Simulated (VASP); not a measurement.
Set up this calculation in VASP 6.6.1, as the native input.

```
Task                   : single point
Functional             : PBE
Potentials or basis    : VASP PAW PBE potentials, release 64 (Ge_d, Se)
Cutoff                 : 500 eV
k mesh                 : 4 × 11 × 10
Occupations            : fermi-dirac, width 0.02 eV
Spin                   : no spin polarisation
Dipole correction      : no
Further INCAR settings : ALGO = Normal; EDIFF = 1e-06; NBANDS = 50
```

The structure of GeSe lies in POSCAR:

```
GeSe
1.0
   10.5991216963      0.0000000000      0.0000000000
    0.0000000000      3.7714065186      0.0000000000
    0.0000000000      0.0000000000      4.3101788784
Ge Se
4 4
Direct
    0.1149699749      0.2500000000      0.1093219679
    0.8850300251      0.7500000000      0.8906780321
    0.3850300251      0.7500000000      0.6093219679
    0.6149699749      0.2500000000      0.3906780321
    0.8553812058      0.2500000000      0.4927170197
    0.1446187942      0.7500000000      0.5072829803
    0.6446187942      0.7500000000     -0.0072829803
    0.3553812058      0.2500000000      0.0072829803
```

These files were run (other wordings do the same):

INCAR

```
SYSTEM = GeSe
  PREC = Accurate
  ENCUT = 500
  EDIFF = 1E-6
  ISMEAR = -1
  SIGMA = 0.02
  LREAL = .False.
  LASPH = .True.
  NELM = 120
  ALGO = Normal
  ISIF = 2
  LWAVE = .False.
  LCHARG = .True.
  GGA = PE
  LELF = .True.
  LVHAR = .True.
  NBANDS = 50
  GGA_COMPAT = .False.
```

KPOINTS

```
Automatic mesh
0
Gamma
  4 11 10
  0 0 0
```

Potentials or basis: VASP PAW PBE potentials, release 64 (Ge_d, Se).

Run with:

```console
$ cat potpaw_PBE.64/Ge_d/POTCAR potpaw_PBE.64/Se/POTCAR > POTCAR
$ mpirun -np 1 vasp_std > vasp.out
```

It gave:

The pressure is 4.5 GPa and the largest force is 0.025 eV/Å. The band gap on the k mesh is 0.42 eV (least direct gap 0.63 eV).

Caveat: the cell stands under pressure.

It took 6.6 min on 1 thread of Intel(R) Xeon(R) 6975P-C (Granite Rapids), with other jobs on the host, peak memory 0.71 GiB.
